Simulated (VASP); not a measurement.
# In2WSe3 (R-3m) in VASP: single point with PBE

Aim: the single point of In2WSe3 with PBE.

Everything below comes from runs of VASP 6.6.1. Logs are shortened: lines on timing, memory, paths and dates and some standing lists are left out, and cuts for length are marked.

## Step 1: The cell of the first run

It takes space group R-3m (No. 166, trigonal). Conventional cell: a = 7.181 Å, b = 7.181 Å, c = 9.894 Å, α = 90.00°, β = 90.00°, γ = 120.00°. In (site symmetry 3m) has 3 Se at 2.80 Å and 1 In at 2.84 Å and 1 W at 3.53 Å within 3.7 Å. W (site symmetry -3m) has 6 Se at 2.65 Å and 2 In at 3.53 Å within 3.6 Å. Within 3.6 Å of Se (site symmetry 2/m) lie 2 W at 2.65 Å and 2 In at 2.80 Å and 4 Se at 3.59 Å.

The cell was generated, and may not be a known phase.

## Step 2: Single point, PBE

INCAR reads:

```
PREC = Accurate
ENCUT = 500
EDIFF = 1E-6
ISMEAR = 0
SIGMA = 0.15
LREAL = F
LASPH = T
NELM = 120
ALGO = Normal
ISIF = 2
LWAVE = F
LCHARG = T
GGA = PE
LELF = T
LVHAR = T
NBANDS = 38
GGA_COMPAT = F
```

KPOINTS reads:

```
Automatic mesh
0
Gamma
  3 3 3
```

POSCAR reads:

```
In2WSe3
1.0
    3.5903404993      2.0728840549      3.2980427037
   -3.5903404993      2.0728840549      3.2980427037
    0.0000000000     -4.1457681064      3.2980427059
In W Se
2 1 3
Direct
    0.3564249971      0.3564249971      0.3564249971
    0.6435750029      0.6435750029      0.6435750029
    0.0000000000      0.0000000000      0.0000000000
    0.5000000000      0.0000000000      0.0000000000
    0.0000000000      0.0000000000      0.5000000000
    0.0000000000      0.5000000000      0.0000000000
```

Potentials or basis: VASP PAW PBE potentials, release 64 (In_d, W_sv, Se).

Started as:

```bash
> cat potpaw_PBE.64/In_d/POTCAR potpaw_PBE.64/W_sv/POTCAR potpaw_PBE.64/Se/POTCAR > POTCAR
> mpirun -np 1 vasp_std > vasp.out
```

OUTCAR:

```text
PREC = Accurate
   ENCUT = 500
   EDIFF = 1E-6
   ISMEAR = 0
   LREAL = F
   LASPH = T
   NELM = 120
   ISIF = 2
   GGA = PE

 ion  position               nearest neighbor table
   1  0.356  0.356  0.356-   5 2.80   4 2.80   6 2.80   2 2.84   3 3.53
   2  0.644  0.644  0.644-   5 2.80   4 2.80   6 2.80   1 2.84   3 3.53
   3  0.000  0.000  0.000-   4 2.65   6 2.65   6 2.65   4 2.65   5 2.65   5 2.65   1 3.53   2 3.53

   4  0.500  0.000  0.000-   3 2.65   3 2.65   1 2.80   2 2.80
   5  0.000  0.000  0.500-   3 2.65   3 2.65   1 2.80   2 2.80
   6  0.000  0.500  0.000-   3 2.65   3 2.65   1 2.80   2 2.80

  LATTYP: Found a trigonal (rhomboedric) cell.
 ALAT       =     5.2975918002
 COS(alpha) =     0.0813622476

  Lattice vectors:

 A1 = (   3.5903404993,   2.0728840549,   3.2980427037)
 A2 = (  -3.5903404993,   2.0728840549,   3.2980427037)
 A3 = (   0.0000000000,  -4.1457681064,   3.2980427059)

Analysis of symmetry for initial positions (statically):
=====================================================================
 Subroutine PRICEL returns:
 Original cell was already a primitive cell.

 Routine SETGRP: Setting up the symmetry group for a
 trigonal (rhombohedral) supercell.

 Subroutine GETGRP returns: Found 12 space group operations
 (whereof 12 operations were pure point group operations)
 out of a pool of 12 trial point group operations.

The static configuration has the point symmetry D_3d.

Analysis of symmetry for dynamics (positions and initial velocities):
=====================================================================
 Subroutine PRICEL returns:
 Original cell was already a primitive cell.

 Routine SETGRP: Setting up the symmetry group for a
 trigonal (rhombohedral) supercell.

 Subroutine GETGRP returns: Found 12 space group operations
 (whereof 12 operations were pure point group operations)
 out of a pool of 12 trial point group operations.

The dynamic configuration has the point symmetry D_3d.

 Subroutine INISYM returns: Found 12 space group operations
 (whereof 12 operations are pure point group operations),
 and found     1 'primitive' translations

----------------------------------------------------------------------------------------

                                     Primitive cell

  volume of cell :     147.2713

  direct lattice vectors                    reciprocal lattice vectors
     3.590340499  2.072884055  3.298042704     0.139262557  0.080403275  0.101070048
    -3.590340499  2.072884055  3.298042704    -0.139262557  0.080403275  0.101070048
     0.000000000 -4.145768106  3.298042706     0.000000000 -0.160806550  0.101070048

  length of vectors
     5.297591800  5.297591800  5.297591800     0.189931306  0.189931306  0.189931306

  position of ions in fractional coordinates (direct lattice)
     0.356424997  0.356424997  0.356424997
     0.643575003  0.643575003  0.643575003
     0.000000000  0.000000000  0.000000000
     0.500000000  0.000000000  0.000000000
     0.000000000  0.000000000  0.500000000
     0.000000000  0.500000000  0.000000000

  ion indices of the primitive-cell ions
   primitive index   ion index
                 1           1
                 2           2
                 3           3
                 4           4
                 5           5
                 6           6

----------------------------------------------------------------------------------------

 KPOINTS: Automatic mesh

Automatic generation of k-mesh.
 Grid dimensions read from file:
 generate k-points for:    3    3    3

 Generating k-lattice:

  Cartesian coordinates                     Fractional coordinates (reciprocal lattice)
     0.046420852  0.026801092  0.033690016     0.333333333  0.000000000  0.000000000
    -0.046420852  0.026801092  0.033690016     0.000000000  0.333333333  0.000000000
     0.000000000 -0.053602183  0.033690016     0.000000000  0.000000000  0.333333333

  Length of vectors
     0.063310435  0.063310435  0.063310435

  Shift w.r.t. Gamma in fractional coordinates (k-lattice)
     0.000000000  0.000000000  0.000000000

 Subroutine IBZKPT returns following result:
 ===========================================

 Found      6 irreducible k-points:

 Following reciprocal coordinates:
            Coordinates               Weight
  0.000000  0.000000  0.000000      1.000000
  0.333333  0.000000 -0.000000      6.000000
  0.333333  0.333333 -0.000000      6.000000
 -0.333333  0.333333  0.000000      6.000000
  0.333333  0.333333  0.333333      2.000000
 -0.333333  0.333333  0.333333      6.000000
   k-points           NKPTS =      6   k-points in BZ     NKDIM =      6   number of bands    NBANDS=     38
   number of dos      NEDOS =    301   number of ions     NIONS =      6
   total plane-waves  NPLWV =  64000
   dimension x,y,z NGX =    40 NGY =   40 NGZ =   40
   dimension x,y,z NGXF=    80 NGYF=   80 NGZF=   80
   ions per type =               2   1   3
   NGX,Y,Z   is equivalent  to a cutoff of  12.55, 12.55, 12.55 a.u.
   NGXF,Y,Z  is equivalent  to a cutoff of  25.11, 25.11, 25.11 a.u.
 SYSTEM =  unknown system
   PREC   = accura    normal or accurate (medium, high low for compatibility)
   ISTART =      0    job   : 0-new  1-cont  2-samecut
   ICHARG =      2    charge: 1-file 2-atom 10-const
   ISPIN  =      1    spin polarized calculation?
   LNONCOLLINEAR =      F non collinear calculations
   LSORBIT =      F    spin-orbit coupling
   LASPH  =      T    aspherical Exc in radial PAW
   ENCUT  =  500.0 eV  36.75 Ry    6.06 a.u.   9.66  9.66  9.66*2*pi/ulx,y,z
   NELM   =    120;   NELMIN=  2; NELMDL= -5     # of ELM steps
   EDIFF  = 0.1E-05   stopping-criterion for ELM
   LREAL  =      F    real-space projection
   EDIFFG = 0.1E-04   stopping-criterion for IOM
   NSW    =      0    number of steps for IOM
   IBRION =     -1    ionic relax: 0-MD 1-quasi-New 2-CG
   NFREE  =      0    steps in history (QN), initial steepest desc. (CG)
   ISIF   =      2    stress and relaxation
   ISYM   =      2    0-nonsym 1-usesym 2-fastsym
   POTIM  = 0.5000    time-step for ionic-motion
   TEBEG  =    0.0;   TEEND  =   0.0 temperature during run
   PSTRESS=    0.0 pullay stress
   NELECT =      58.0000    total number of electrons
   NUPDOWN=      -1.0000    fix difference up-down
   EMIN   =  10.00;   EMAX   =-10.00  energy-range for DOS
   EFERMI =   0.00;   METHOD = LEGACY
   ISMEAR =     0;   SIGMA  =   0.15  broadening in eV -4-tet -1-fermi 0-gaus
   EFERMI_NEDOS =   21; number of points for ismear=-14 and -15
   IALGO  =     38    algorithm
   IMIX   =      4    mixing-type and parameters
     AMIX     =   0.40;   BMIX     =  1.00
     AMIX_MAG =   1.60;   BMIX_MAG =  1.00
  volume/ion in A,a.u.               =      24.55       165.64
  Fermi-wavevector in a.u.,A,eV,Ry     =   1.199991  2.267655 19.592106  1.439979
  Thomas-Fermi vector in A             =   2.335839
   LORBIT       =      0    0 simple, 1 ext, 2 COOP (PROOUT), +10 PAW based schemes
   GGA     = PE    functional components
   LHFCALC =     F    Hartree Fock is set to
   AEXX    =    0.0000 exact exchange contribution
   IVDW    =     0    specifies the selected vdW correction
   LEPSILON=     F    determine dielectric tensor
   LRPA    =     F    only Hartree local field effects (RPA)
 non-spin polarized calculation
 Gauss-broadening in eV      SIGMA  =   0.15
  energy-cutoff  :      500.00
  volume of cell :      147.27
 maximum number of plane-waves:      3749
 NGX is ok and might be reduce to    40

 number of electron      57.9999980 magnetization

 Free energy of the ion-electron system (eV)
  ---------------------------------------------------
  ext. energy  EPLUGINS =         0.00000000
  ---------------------------------------------------
  free energy    TOTEN  =       -27.45774123 eV

  energy without entropy =      -27.31117516  energy(sigma->0) =      -27.38445820

 E-fermi :   5.8656     XC(G=0):  -9.9995

 val. band max:        5.8598148789   @ k =  -0.3333   0.3333   0.3333
 cond. band min:       5.8855852842   @ k =   0.0000   0.0000   0.0000
 fundamental gap:      0.0257704053
 Fermi energy:         5.8655987008

 k-point     1 :       0.0000    0.0000    0.0000
  band No.  band energies     occupation
      1     -69.1269      2.00000
      2     -33.3571      2.00000
      3     -33.3571      2.00000
      4     -33.1926      2.00000
      5      -9.0557      2.00000
      6      -8.8727      2.00000
[... 30 lines left out ...]
     37       7.9511      0.00000
     38      10.2448      0.00000

 k-point     2 :       0.3333    0.0000   -0.0000
  band No.  band energies     occupation
      1     -69.1269      2.00000
      2     -33.3572      2.00000
      3     -33.3570      2.00000
      4     -33.1927      2.00000
      5      -9.0225      2.00000
      6      -9.0006      2.00000
[... 30 lines left out ...]
     37       9.7719      0.00000
     38      10.5743      0.00000

 k-point     3 :       0.3333    0.3333   -0.0000
  band No.  band energies     occupation
      1     -69.1269      2.00000
      2     -33.3573      2.00000
      3     -33.3571      2.00000
      4     -33.1928      2.00000
      5      -9.0318      2.00000
      6      -8.9760      2.00000
[... 30 lines left out ...]
     37      10.7446      0.00000
     38      11.6166      0.00000

 k-point     4 :      -0.3333    0.3333    0.0000
  band No.  band energies     occupation
      1     -69.1269      2.00000
      2     -33.3573      2.00000
      3     -33.3571      2.00000
      4     -33.1928      2.00000
      5      -9.0366      2.00000
      6      -8.9660      2.00000
[... 30 lines left out ...]
     37      10.6084      0.00000
     38      11.0158      0.00000

 k-point     5 :       0.3333    0.3333    0.3333
  band No.  band energies     occupation
      1     -69.1269      2.00000
      2     -33.3572      2.00000
      3     -33.3572      2.00000
      4     -33.1929      2.00000
      5      -9.0211      2.00000
      6      -8.9893      2.00000
[... 30 lines left out ...]
     37      11.2973      0.00000
     38      11.2973      0.00000

 k-point     6 :      -0.3333    0.3333    0.3333
  band No.  band energies     occupation
      1     -69.1269      2.00000
      2     -33.3573      2.00000
      3     -33.3572      2.00000
      4     -33.1929      2.00000
      5      -9.0282      2.00000
      6      -8.9583      2.00000
[... 30 lines left out ...]
     37      10.1352      0.00000
     38      10.2533      0.00000

------------------------ aborting loop because EDIFF is reached ----------------------------------------

  FORCE on cell =-STRESS in cart. coord.  units (eV):
  Direction    XX          YY          ZZ          XY          YZ          ZX
  --------------------------------------------------------------------------------------
  -------------------------------------------------------------------------------------
  Total        0.5163258      0.5163258      0.1854503      0.0000000     -0.0000000     -0.0000000
  in kB        5.6171530      5.6171530      2.0175292      0.0000000     -0.0000000     -0.0000000
  external PRESSURE =       4.4172784 kB  Pullay stress =       0.0000000 kB

 VOLUME and BASIS-vectors are now :
 -----------------------------------------------------------------------------
  energy-cutoff  :      500.00
  volume of cell :      147.27
      direct lattice vectors                 reciprocal lattice vectors
     3.590340499  2.072884055  3.298042704     0.139262557  0.080403275  0.101070048
    -3.590340499  2.072884055  3.298042704    -0.139262557  0.080403275  0.101070048
     0.000000000 -4.145768106  3.298042706     0.000000000 -0.160806550  0.101070048

 POSITION                                       TOTAL-FORCE (eV/Angst)
 -----------------------------------------------------------------------------------
      0.00000      0.00000      3.52651        -0.000000      0.000000      0.058041
      0.00000      0.00000      6.36761        -0.000000     -0.000000     -0.058041
      0.00000      0.00000      0.00000         0.000000     -0.000000      0.000000
      1.79517      1.03644      1.64902        -0.000000     -0.000000      0.000000
      0.00000     -2.07288      1.64902        -0.000000      0.000000      0.000000
     -1.79517      1.03644      1.64902         0.000000      0.000000      0.000000
 -----------------------------------------------------------------------------------
    total drift:                               -0.000000     -0.000000      0.000000

  FREE ENERGIE OF THE ION-ELECTRON SYSTEM (eV)
  ---------------------------------------------------
  free  energy   TOTEN  =       -27.4577412326 eV

  energy  without entropy=      -27.3111751620  energy(sigma->0) =      -27.38445820
```

It took 51 s on 1 thread of Intel Xeon 8481C, shared host; peak memory 0.25 GiB.

Results:

```
Free energy            : -27.4577 eV
Pressure               : 0.4 GPa
Largest force          : 0.058 eV/Å
Band gap on the k mesh : zero (bands 29 and 30 overlap by 1.45 eV)
```

Forces in eV/Å, atoms in the order of the input:
```
In   0.000  0.000  0.058
In   0.000  0.000 -0.058
W    0.000  0.000  0.000
Se   0.000  0.000  0.000
Se   0.000  0.000  0.000
Se   0.000  0.000  0.000
```

Stress tensor (GPa, compression positive):
```
0.56 0.00 0.00
0.00 0.56 0.00
0.00 0.00 0.20
```

Caveat: the k points lie up to 0.40 Å⁻¹ apart, too coarse for converged energies and pressures of a metal; spin-orbit coupling is left out, which moves the levels of the heavy elements.

The gap in the log of VASP goes by the Fermi energy; the results here count the filled bands.